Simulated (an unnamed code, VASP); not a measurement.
# Two plane-wave programs on Ge2Sb2O

```
Ge Sb O
1.0
    -2.23942    2.23942    5.71810
     2.23942   -2.23942    5.71810
     2.23942    2.23942   -5.71810
Ge Sb O
2 2 1
Direct
  0.75000 0.25000 0.50000
  0.25000 0.75000 0.50000
  0.50000 0.00000 0.50000
  0.00000 0.50000 0.50000
  0.00000 0.00000 0.00000
```

Alike in both runs: functional PBE; k mesh 12 × 12 × 12; occupations gaussian, width 0.1 eV; no spin polarisation.

The unnamed code relaxed the structure, and its values are those at the end. VASP's run is a single point on that final structure, the one shown.

|  | VASP | unnamed code |
| --- | --- | --- |
| version | VASP 6.6.1 | unnamed code |
| potentials or method | VASP PAW PBE potentials, release 64 (Ge_d, Sb, O) | scalar-relativistic, plane waves, PAW |
| plane-wave cutoff (eV) | 520 | 420 |
| valence electrons in the cell | 44 | 64 |

VASP gave:

```
gap on the k mesh at the Fermi level (eV) : none
pressure (GPa)                            : -0.3
```

Task: What did the unnamed code give for the same quantities?

Result: gap on the k mesh at the Fermi level (eV): none; pressure (GPa): 0.0.

A gap of «none» marks a metal or a gap that the smearing closes. The functional is the same, so the differences come from potentials, cutoffs and numerics. VASP's potentials hold 44 valence electrons a cell and the unnamed code's 64, so a difference there can come from the potentials and not from the codes.

Neither program's run includes spin-orbit coupling.

Time and hardware:

|  | unnamed code | VASP |
| --- | --- | --- |
| wall time | 127 s | not given |
| run on | 1 thread | 1 core |
| processor | Intel Xeon Platinum 8259CL (Skylake/Cascade Lake) | virtual AMD Turin |
| launch command | `dft run input.yaml --threads 1 --pin off --max-ram 2560MiB --backend cpu --events-out ev --progress --plain --runs-dir out` | `mpirun -np 1 vasp_std > vasp.out` |

Each time is that of a single run on a shared host, so it is rough. The unnamed code's time covers its whole relaxation, of 3 steps. The unnamed code was a development build. These times show the scale of the cost.
